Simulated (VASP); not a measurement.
# MgSe (P6_3mc) in VASP: notebook

MgSe is run at these levels: PBE; tasks: single point.

Program: VASP 6.6.1. These are calculated values, not measurements. Logs are shortened: lines on timing, memory, paths and dates and some standing lists are left out, and cuts for length are marked.

### Step 1. The cell of the first run

It takes space group P6_3mc (No. 186, hexagonal). Conventional cell: a = 4.207 Å, b = 4.207 Å, c = 6.794 Å, α = 90.00°, β = 90.00°, γ = 120.00°. Within 3.4 Å of Mg (site symmetry 3m) lie 4 Se at 2.57 Å. Se (site symmetry 3m) has 4 Mg at 2.57 Å within 3.4 Å.

### Step 2. Single point, PBE (volume scaled by 0.99)

Input file INCAR:

```
PREC = Accurate
ENCUT = 600
EDIFF = 1E-6
ISMEAR = -1
SIGMA = 0.01
LREAL = False
LASPH = True
NELM = 120
ALGO = Normal
ISIF = 2
LWAVE = False
LCHARG = False
GGA = PE
NBANDS = 16
GGA_COMPAT = False
```

Input file KPOINTS:

```
Automatic mesh
0
Gamma
  7 7 4
```

Input file POSCAR:

```
MgSe
1.0
    4.2073484884      0.0000000000      0.0000000000
   -2.1036742442      3.6436706736      0.0000000000
    0.0000000000      0.0000000000      6.7939192723
Mg Se
2 2
Direct
    0.6666666667      0.3333333333      0.4983122400
    0.3333333333      0.6666666667      0.9983122400
    0.6666666667      0.3333333333      0.8766877600
    0.3333333333      0.6666666667      0.3766877600
```

Potentials or basis: VASP PAW PBE potentials, release 64 (Mg, Se).

Started as:

```console
$ cat potpaw_PBE.64/Mg/POTCAR potpaw_PBE.64/Se/POTCAR > POTCAR
$ mpirun -np 1 vasp_std > vasp.out
```

OUTCAR:

```text
PREC = Accurate
   ENCUT = 600
   EDIFF = 1E-6
   ISMEAR = -1
   LREAL = False
   LASPH = True
   NELM = 120
   ISIF = 2
   GGA = PE

 ion  position               nearest neighbor table
   1  0.667  0.333  0.498-   4 2.57   4 2.57   4 2.57   3 2.57
   2  0.333  0.667  0.998-   3 2.57   3 2.57   3 2.57   4 2.57
   3  0.667  0.333  0.877-   2 2.57   2 2.57   2 2.57   1 2.57
   4  0.333  0.667  0.377-   1 2.57   1 2.57   1 2.57   2 2.57

  LATTYP: Found a hexagonal cell.
 ALAT       =     4.2073484884
 C/A-ratio  =     1.6147745524

  Lattice vectors:

 A1 = (   4.2073484884,   0.0000000000,   0.0000000000)
 A2 = (  -2.1036742442,   3.6436706736,   0.0000000000)
 A3 = (   0.0000000000,   0.0000000000,   6.7939192723)

Analysis of symmetry for initial positions (statically):
=====================================================================
 Subroutine PRICEL returns:
 Original cell was already a primitive cell.

 Routine SETGRP: Setting up the symmetry group for a
 hexagonal supercell.

 Subroutine GETGRP returns: Found 12 space group operations
 (whereof  6 operations were pure point group operations)
 out of a pool of 24 trial point group operations.

The static configuration has the point symmetry C_3v.
 The point group associated with its full space group is C_6v.

Analysis of symmetry for dynamics (positions and initial velocities):
=====================================================================
 Subroutine PRICEL returns:
 Original cell was already a primitive cell.

 Routine SETGRP: Setting up the symmetry group for a
 hexagonal supercell.

 Subroutine GETGRP returns: Found 12 space group operations
 (whereof  6 operations were pure point group operations)
 out of a pool of 24 trial point group operations.

The dynamic configuration has the point symmetry C_3v.
 The point group associated with its full space group is C_6v.

 Subroutine INISYM returns: Found 12 space group operations
 (whereof  6 operations are pure point group operations),
 and found     1 'primitive' translations

----------------------------------------------------------------------------------------

                                     Primitive cell

  volume of cell :     104.1521

  direct lattice vectors                    reciprocal lattice vectors
     4.207348488  0.000000000  0.000000000     0.237679385  0.137224257  0.000000000
    -2.103674244  3.643670674  0.000000000     0.000000000  0.274448513  0.000000000
     0.000000000  0.000000000  6.793919272     0.000000000  0.000000000  0.147190445

  length of vectors
     4.207348488  4.207348488  6.793919272     0.274448513  0.274448513  0.147190445

  position of ions in fractional coordinates (direct lattice)
     0.666666667  0.333333333  0.498312240
     0.333333333  0.666666667  0.998312240
     0.666666667  0.333333333  0.876687760
     0.333333333  0.666666667  0.376687760

  ion indices of the primitive-cell ions
   primitive index   ion index
                 1           1
                 2           2
                 3           3
                 4           4

----------------------------------------------------------------------------------------

 KPOINTS: Automatic mesh

Automatic generation of k-mesh.
 Grid dimensions read from file:
 generate k-points for:    7    7    4

 Generating k-lattice:

  Cartesian coordinates                     Fractional coordinates (reciprocal lattice)
     0.033954198  0.019603465  0.000000000     0.142857143  0.000000000  0.000000000
     0.000000000  0.039206930  0.000000000     0.000000000  0.142857143  0.000000000
     0.000000000  0.000000000  0.036797611     0.000000000  0.000000000  0.250000000

  Length of vectors
     0.039206930  0.039206930  0.036797611

  Shift w.r.t. Gamma in fractional coordinates (k-lattice)
     0.000000000  0.000000000  0.000000000

 Subroutine IBZKPT returns following result:
 ===========================================

 Found     24 irreducible k-points:

 Following reciprocal coordinates:
            Coordinates               Weight
  0.000000  0.000000  0.000000      1.000000
  0.142857  0.000000  0.000000      6.000000
  0.285714 -0.000000  0.000000      6.000000
  0.428571 -0.000000  0.000000      6.000000
  0.142857  0.142857  0.000000      6.000000
  0.285714  0.142857  0.000000     12.000000
[... 16 lines left out ...]
  0.428571  0.142857  0.500000      6.000000
  0.285714  0.285714  0.500000      6.000000
   k-points           NKPTS =     24   k-points in BZ     NKDIM =     24   number of bands    NBANDS=     16
   number of dos      NEDOS =    301   number of ions     NIONS =      4
   total plane-waves  NPLWV =  69984
   dimension x,y,z NGX =    36 NGY =   36 NGZ =   54
   dimension x,y,z NGXF=    72 NGYF=   72 NGZF=  108
   ions per type =               2   2
   NGX,Y,Z   is equivalent  to a cutoff of  14.22, 14.22, 13.21 a.u.
   NGXF,Y,Z  is equivalent  to a cutoff of  28.45, 28.45, 26.43 a.u.
 SYSTEM =  unknown system
   PREC   = accura    normal or accurate (medium, high low for compatibility)
   ISTART =      0    job   : 0-new  1-cont  2-samecut
   ICHARG =      2    charge: 1-file 2-atom 10-const
   ISPIN  =      1    spin polarized calculation?
   LNONCOLLINEAR =      F non collinear calculations
   LSORBIT =      F    spin-orbit coupling
   LASPH  =      T    aspherical Exc in radial PAW
   ENCUT  =  600.0 eV  44.10 Ry    6.64 a.u.   8.40  8.40 13.57*2*pi/ulx,y,z
   NELM   =    120;   NELMIN=  2; NELMDL= -5     # of ELM steps
   EDIFF  = 0.1E-05   stopping-criterion for ELM
   LREAL  =      F    real-space projection
   EDIFFG = 0.1E-04   stopping-criterion for IOM
   NSW    =      0    number of steps for IOM
   IBRION =     -1    ionic relax: 0-MD 1-quasi-New 2-CG
   NFREE  =      0    steps in history (QN), initial steepest desc. (CG)
   ISIF   =      2    stress and relaxation
   ISYM   =      2    0-nonsym 1-usesym 2-fastsym
   POTIM  = 0.5000    time-step for ionic-motion
   TEBEG  =    0.0;   TEEND  =   0.0 temperature during run
   PSTRESS=    0.0 pullay stress
   NELECT =      16.0000    total number of electrons
   NUPDOWN=      -1.0000    fix difference up-down
   EMIN   =  10.00;   EMAX   =-10.00  energy-range for DOS
   EFERMI =   0.00;   METHOD = LEGACY
   ISMEAR =    -1;   SIGMA  =   0.01  broadening in eV -4-tet -1-fermi 0-gaus
   EFERMI_NEDOS =   21; number of points for ismear=-14 and -15
   IALGO  =     38    algorithm
   IMIX   =      4    mixing-type and parameters
     AMIX     =   0.40;   BMIX     =  1.00
     AMIX_MAG =   1.60;   BMIX_MAG =  1.00
  volume/ion in A,a.u.               =      26.04       175.71
  Fermi-wavevector in a.u.,A,eV,Ry     =   0.876783  1.656880 10.459459  0.768749
  Thomas-Fermi vector in A             =   1.996641
   LORBIT       =      0    0 simple, 1 ext, 2 COOP (PROOUT), +10 PAW based schemes
   GGA     = PE    functional components
   LHFCALC =     F    Hartree Fock is set to
   AEXX    =    0.0000 exact exchange contribution
   IVDW    =     0    specifies the selected vdW correction
   LEPSILON=     F    determine dielectric tensor
   LRPA    =     F    only Hartree local field effects (RPA)
 non-spin polarized calculation
  energy-cutoff  :      600.00
  volume of cell :      104.15
 maximum number of plane-waves:      3532
 NGX is ok and might be reduce to    36
   NGX = 17   NGY = 17   NGZ = 27

 number of electron      16.0000000 magnetization

 Free energy of the ion-electron system (eV)
  ---------------------------------------------------
  ext. energy  EPLUGINS =         0.00000000
  ---------------------------------------------------
  free energy    TOTEN  =       -15.04371585 eV

  energy without entropy =      -15.04371585  energy(sigma->0) =      -15.04371585

 E-fermi :   1.0278     XC(G=0):  -8.2099

 val. band max:        0.7868824049   @ k =   0.0000   0.0000   0.0000
 cond. band min:       3.4899074600   @ k =   0.0000   0.0000   0.0000
 fundamental gap:      2.7030250551
 Fermi energy:         1.0277632836

 k-point     1 :       0.0000    0.0000    0.0000
  band No.  band energies     occupation
      1     -10.9145      2.00000
      2     -10.3213      2.00000
      3      -2.5011      2.00000
      4       0.2812      2.00000
      5       0.2812      2.00000
      6       0.7254      2.00000
[... 8 lines left out ...]
     15       8.6333      0.00000
     16       9.5654      0.00000

 k-point     2 :       0.1429    0.0000    0.0000
  band No.  band energies     occupation
      1     -10.8297      2.00000
      2     -10.2786      2.00000
      3      -2.3508      2.00000
      4      -0.3679      2.00000
      5      -0.0004      2.00000
      6       0.1100      2.00000
[... 8 lines left out ...]
     15       8.5651      0.00000
     16       8.9768      0.00000

 k-point     3 :       0.2857   -0.0000    0.0000
  band No.  band energies     occupation
      1     -10.6149      2.00000
      2     -10.1915      2.00000
      3      -1.9700      2.00000
      4      -1.4130      2.00000
      5      -1.0140      2.00000
      6      -0.2006      2.00000
[... 8 lines left out ...]
     15       8.8814      0.00000
     16       9.7749      0.00000

 k-point     4 :       0.4286   -0.0000    0.0000
  band No.  band energies     occupation
      1     -10.3947      2.00000
      2     -10.1522      2.00000
      3      -2.1986      2.00000
      4      -1.6870      2.00000
      5      -1.2703      2.00000
      6      -0.4079      2.00000
[... 8 lines left out ...]
     15       9.3180      0.00000
     16      10.7422      0.00000
[... 324 lines left out ...]
 k-point    22 :       0.2857    0.1429    0.5000
  band No.  band energies     occupation
      1     -10.3058      2.00000
      2     -10.3058      2.00000
      3      -2.0681      2.00000
      4      -2.0681      2.00000
      5      -0.4549      2.00000
      6      -0.4549      2.00000
[... 8 lines left out ...]
     15       9.2601      0.00000
     16       9.2601      0.00000

 k-point    23 :       0.4286    0.1429    0.5000
  band No.  band energies     occupation
      1     -10.2342      2.00000
      2     -10.2342      2.00000
      3      -2.2878      2.00000
      4      -2.2878      2.00000
      5      -0.6115      2.00000
      6      -0.6115      2.00000
[... 8 lines left out ...]
     15      10.2970      0.00000
     16      10.2970      0.00000

 k-point    24 :       0.2857    0.2857    0.5000
  band No.  band energies     occupation
      1     -10.2174      2.00000
      2     -10.2174      2.00000
      3      -2.1236      2.00000
      4      -2.1236      2.00000
      5      -1.0477      2.00000
      6      -1.0477      2.00000
[... 8 lines left out ...]
     15       9.2189      0.00000
     16       9.2189      0.00000

------------------------ aborting loop because EDIFF is reached ----------------------------------------

  FORCE on cell =-STRESS in cart. coord.  units (eV):
  Direction    XX          YY          ZZ          XY          YZ          ZX
  --------------------------------------------------------------------------------------
  -------------------------------------------------------------------------------------
  Total        1.0442671      1.0442671      1.0239650      0.0000000      0.0000000      0.0000000
  in kB       16.0640192     16.0640192     15.7517104      0.0000000      0.0000000      0.0000000
  external PRESSURE =      15.9599162 kB  Pullay stress =       0.0000000 kB

 VOLUME and BASIS-vectors are now :
 -----------------------------------------------------------------------------
  energy-cutoff  :      600.00
  volume of cell :      104.15
      direct lattice vectors                 reciprocal lattice vectors
     4.207348488  0.000000000  0.000000000     0.237679385  0.137224257  0.000000000
    -2.103674244  3.643670674  0.000000000     0.000000000  0.274448513  0.000000000
     0.000000000  0.000000000  6.793919272     0.000000000  0.000000000  0.147190445

 POSITION                                       TOTAL-FORCE (eV/Angst)
 -----------------------------------------------------------------------------------
      2.10367      1.21456      3.38549         0.000000      0.000000     -0.011386
     -0.00000      2.42911      6.78245         0.000000     -0.000000     -0.011386
      2.10367      1.21456      5.95615        -0.000000      0.000000      0.011386
     -0.00000      2.42911      2.55919         0.000000     -0.000000      0.011386
 -----------------------------------------------------------------------------------
    total drift:                               -0.000000     -0.000000     -0.000135

  FREE ENERGIE OF THE ION-ELECTRON SYSTEM (eV)
  ---------------------------------------------------
  free  energy   TOTEN  =       -15.0437158540 eV

  energy  without entropy=      -15.0437158540  energy(sigma->0) =      -15.04371585
```

Run time: 48 s. Hardware: 1 thread of AMD EPYC 7R43 (Zen 3), shared host; peak memory 0.21 GiB.

What came out:

```yaml
Free_energy: -15.0437 eV
Pressure: 1.6 GPa
Largest_force: 0.011 eV/Å
Band_gap_on_the_k_mesh: 2.70 eV, direct
```

Forces in eV/Å, atoms in the order of the input:
```
Mg   0.000  0.000 -0.011
Mg   0.000  0.000 -0.011
Se   0.000  0.000  0.011
Se   0.000  0.000  0.011
```

Levels at points of the mesh, in eV from the valence-band top:
```csv
k point,band 4,band 5,band 6,band 7,band 8,band 9,band 10,band 11,band 12,band 13
"(0.00, 0.00, 0.00)",-0.51,-0.51,-0.06,-0.06,0.00,2.70,3.95,6.82,6.82,7.38
"(0.00, 0.00, 0.50)",-2.03,-0.29,-0.29,-0.29,-0.29,4.22,4.22,7.01,7.01,7.01
```

### Step 3. Single point, PBE (volume scaled by 1.02)

Input file INCAR:

```
  PREC = Accurate
  ENCUT = 600
  EDIFF = 1E-6
  ISMEAR = -1
  SIGMA = 0.01
  LREAL = F
  LASPH = T
  NELM = 120
  ALGO = Normal
  ISIF = 2
  LWAVE = F
  LCHARG = F
  GGA = PE
  NBANDS = 16
  GGA_COMPAT = F
```

KPOINTS is that of step 2.

Input file POSCAR:

```
MgSe
1.0
    4.2494247646      0.0000000000      0.0000000000
   -2.1247123823      3.6801097976      0.0000000000
    0.0000000000      0.0000000000      6.8618629723
Mg Se
2 2
Direct
    0.6666666667      0.3333333333      0.4983122400
    0.3333333333      0.6666666667      0.9983122400
    0.6666666667      0.3333333333      0.8766877600
    0.3333333333      0.6666666667      0.3766877600
```

Potentials or basis: VASP PAW PBE potentials, release 64 (Mg, Se).

Started as:

```console
$ cat potpaw_PBE.64/Mg/POTCAR potpaw_PBE.64/Se/POTCAR > POTCAR
$ mpirun -np 1 vasp_std > vasp.out
```

OUTCAR:

```text
PREC = Accurate
   ENCUT = 600
   EDIFF = 1E-6
   ISMEAR = -1
   LREAL = F
   LASPH = T
   NELM = 120
   ISIF = 2
   GGA = PE

 ion  position               nearest neighbor table
   1  0.667  0.333  0.498-   4 2.59   4 2.59   4 2.59   3 2.60
   2  0.333  0.667  0.998-   3 2.59   3 2.59   3 2.59   4 2.60
   3  0.667  0.333  0.877-   2 2.59   2 2.59   2 2.59   1 2.60
   4  0.333  0.667  0.377-   1 2.59   1 2.59   1 2.59   2 2.60

  LATTYP: Found a hexagonal cell.
 ALAT       =     4.2494247646
[... 651 lines left out ...]

  FORCE on cell =-STRESS in cart. coord.  units (eV):
  Direction    XX          YY          ZZ          XY          YZ          ZX
  --------------------------------------------------------------------------------------
  -------------------------------------------------------------------------------------
  Total        0.0957513      0.0957513      0.0913465      0.0000000      0.0000000      0.0000000
  in kB        1.4296253      1.4296253      1.3638586      0.0000000      0.0000000      0.0000000
  external PRESSURE =       1.4077031 kB  Pullay stress =       0.0000000 kB

 VOLUME and BASIS-vectors are now :
 -----------------------------------------------------------------------------
  energy-cutoff  :      600.00
  volume of cell :      107.31
      direct lattice vectors                 reciprocal lattice vectors
     4.249424765  0.000000000  0.000000000     0.235325969  0.135865511  0.000000000
    -2.124712382  3.680109798  0.000000000     0.000000000  0.271731023  0.000000000
     0.000000000  0.000000000  6.861862972     0.000000000  0.000000000  0.145733018

 POSITION                                       TOTAL-FORCE (eV/Angst)
 -----------------------------------------------------------------------------------
      2.12471      1.22670      3.41935        -0.000000      0.000000     -0.008169
     -0.00000      2.45341      6.85028        -0.000000      0.000000     -0.008169
      2.12471      1.22670      6.01571         0.000000     -0.000000      0.008169
     -0.00000      2.45341      2.58478        -0.000000      0.000000      0.008169
 -----------------------------------------------------------------------------------
    total drift:                               -0.000000      0.000000     -0.000408

  FREE ENERGIE OF THE ION-ELECTRON SYSTEM (eV)
  ---------------------------------------------------
  free  energy   TOTEN  =       -15.0602494212 eV

  energy  without entropy=      -15.0602494212  energy(sigma->0) =      -15.06024942
```

stdout:

```text
POSCAR found type information on POSCAR MgSe
 POSCAR found :  2 types and       4 ions
 scaLAPACK will be used
 LDA part: xc-table for (Slater+PW92), standard interpolation
 POSCAR, INCAR and KPOINTS ok, starting setup
 FFT: planning ... GRIDC
 FFT: planning ... GRID_SOFT
 FFT: planning ... GRID
 WAVECAR not read
 entering main loop
```

It took 65 s on 1 thread of AMD EPYC 7R43 (Zen 3), shared host; peak memory 0.21 GiB.

What came out:

* Free energy: -15.0602 eV
* Pressure: 0.1 GPa
* Largest force: 0.008 eV/Å
* Band gap on the k mesh: 2.57 eV, direct

Forces on the atoms (eV/Å):
```
Mg   0.000  0.000 -0.008
Mg   0.000  0.000 -0.008
Se   0.000  0.000  0.008
Se   0.000  0.000  0.008
```

Levels at points of the mesh, in eV from the valence-band top:
| k point | band 5 | band 6 | band 7 | band 8 | band 9 | band 10 | band 11 | band 12 |
| --- | --- | --- | --- | --- | --- | --- | --- | --- |
| (0.00, 0.00, 0.00) | -0.49 | -0.06 | -0.06 | 0.00 | 2.57 | 3.86 | 6.76 | 6.76 |
| (0.00, 0.00, 0.50) | -0.28 | -0.28 | -0.28 | -0.28 | 4.09 | 4.09 | 6.90 | 6.90 |
